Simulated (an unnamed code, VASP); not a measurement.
## Two plane-wave programs on Y2TaN3

INCAR

```
PREC = Accurate ; ENCUT = 600
EDIFF = 1E-6 ; ISMEAR = 0
SIGMA = 0.1 ; LREAL = False
LASPH = True ; NELM = 60
ALGO = Normal ; ISIF = 3
LWAVE = False ; LCHARG = False
GGA = PE ; IBRION = 2
NSW = 90 ; EDIFFG = -0.04
```

File KPOINTS:

```
Automatic mesh
0
Gamma
  6 6 4
```

POSCAR

```
Y2TaN3
1.0
    4.3991339600      0.0000000000      0.0000000000
   -2.1995669800      3.8097617600      0.0000000000
    0.0000000000      0.0000000000      6.2575660600
Y Ta N
2 1 3
Direct
    0.0000000000      0.0000000000      0.8130506500
    0.0000000000      0.0000000000      0.1869493500
    0.0000000000      0.0000000000      0.5000000000
    0.5000000000      0.0000000000      0.5000000000
    0.0000000000      0.5000000000      0.5000000000
    0.5000000000      0.5000000000      0.5000000000
```

Input for the unnamed code:

```yaml
crystal:
  lattice:
    - [4.39913396, 0.0, 0.0]
    - [-2.19956698, 3.80976176, 0.0]
    - [0.0, 0.0, 6.25756606]
  atoms:
    - { symbol: "Y", position: [0.0, 0.0, 0.81305065] }
    - { symbol: "Y", position: [0.0, 0.0, 0.18694935] }
    - { symbol: Ta, position: [0.0, 0.0, 0.5] }
    - { symbol: "N", position: [0.5, 0.0, 0.5] }
    - { symbol: "N", position: [0.0, 0.5, 0.5] }
    - { symbol: "N", position: [0.5, 0.5, 0.5] }
basis:
  ecutwfc: 420
kpoints:
  mp_grid: { grid: [6, 6, 4] }
hamiltonian:
  xc: pbe
scf:
  occupations: { method: gaussian, width: 0.1 }
  lower_state_search: "off"
output:
  forces: true
  stress: true
  eigenvalues: true
relax:
  adjacent_minimum: "off"
  f_tol: 0.04
  max_steps: 70
  cell: { stress_tol: 0.4 }
```

Alike in both runs: task relaxation of cell and atoms; functional PBE; k mesh 6 × 6 × 4; occupations gaussian, width 0.1 eV; no spin polarisation.

```csv
,VASP,unnamed code
version,VASP 6.6.1,unnamed code
potentials or method,"VASP PAW PBE potentials, release 64 (Y_sv, Ta_pv, N), cutoff 600 eV","scalar-relativistic, plane waves, PAW"
valence electrons in the cell,48,50
```

|  | VASP | unnamed code | unnamed code less VASP |
| --- | --- | --- | --- |
| gap on the k mesh at the Fermi level, each at its own relaxed structure (eV) | none | none | - |
| relaxed volume (Å³/atom) | 21.88 | 22.75 | +0.868 |
| relaxed cell length with the largest relative difference (Å) | 8.794 | 9.175 | +0.3812 |

A gap of «none» marks a metal or a gap that the smearing closes. VASP's potentials hold 48 valence electrons a cell and the unnamed code's 50, so a difference there can come from the potentials and not from the codes.

Neither program's run includes spin-orbit coupling. Noted on VASP's run: the volume moved by over 15 %.

How long it took:

- unnamed code: 172 s of wall time on 1 thread of an Intel Xeon at 2.5 GHz (Skylake/Cascade Lake), started by `dft run input.yaml --threads 1 --pin off --max-ram 2560MiB --backend cpu --events-out ev --progress --plain --runs-dir out`.

Each time is that of a single run on a shared host, so it is rough. The unnamed code's time covers its whole relaxation, of 17 steps. The unnamed code was a development build.
